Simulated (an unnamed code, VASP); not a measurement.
## One calculation of Nb3Si2O, two programs

```xyz
12
Lattice="2.8847 0.0000 0.0000 -1.4423 2.4982 0.0000 0.0000 0.0000 23.7981" Properties=species:S:1:pos:R:3 pbc="T T T"
Nb    1.4423    0.8327   16.2819
Nb    1.4423    0.8327   19.4152
Nb    0.0000    0.0000   11.8990
Nb    0.0000    1.6655    7.5162
Nb    0.0000    1.6655    4.3829
Nb    0.0000    0.0000    0.0000
Si    0.0000    1.6655   14.0935
Si    1.4423    0.8327    9.7046
Si    0.0000    1.6655   21.6037
Si    1.4423    0.8327    2.1944
O     0.0000    0.0000   17.8486
O     0.0000    0.0000    5.9495
```

Alike in both runs: task relaxation of cell and atoms; functional PBE; k mesh 12 × 12 × 2; occupations gaussian, width 0.1 eV; no spin polarisation.

|  | VASP | unnamed code |
| --- | --- | --- |
| version | VASP 6.6.1 | unnamed code |
| potentials or method | VASP PAW PBE potentials, release 64 (Nb_sv, Si, O) | scalar-relativistic, plane waves, PAW |
| plane-wave cutoff (eV) | 600 | 420 |
| valence electrons in the cell | 106 | 106 |

The unnamed code gave:

```
gap on the k mesh at the Fermi level, each at its own relaxed structure (eV)  : none
relaxed volume (Å³/atom)                                                      : 14.32
relaxed length of the cell vector where the two differ most in proportion (Å) : 23.936
```

**Question.** What did VASP give for the same quantities?

**Answer.** gap on the k mesh at the Fermi level, each at its own relaxed structure (eV): none; relaxed volume (Å³/atom): 14.30; relaxed length of the cell vector where the two differ most in proportion (Å): 23.923.

A gap of «none» marks a metal or a gap that the smearing closes.

Run times:

- unnamed code: 282 s of wall time on 1 thread of an Intel Xeon at 2.5 GHz (Skylake/Cascade Lake), started by `dft run input.yaml --threads 1 --pin off --max-ram 2560MiB --backend cpu --events-out ev --progress --plain --runs-dir out`.

Each time is that of a single run on a host shared with other jobs, which can slow it. The unnamed code's time covers its whole relaxation, of 5 steps. The unnamed code was a development build.
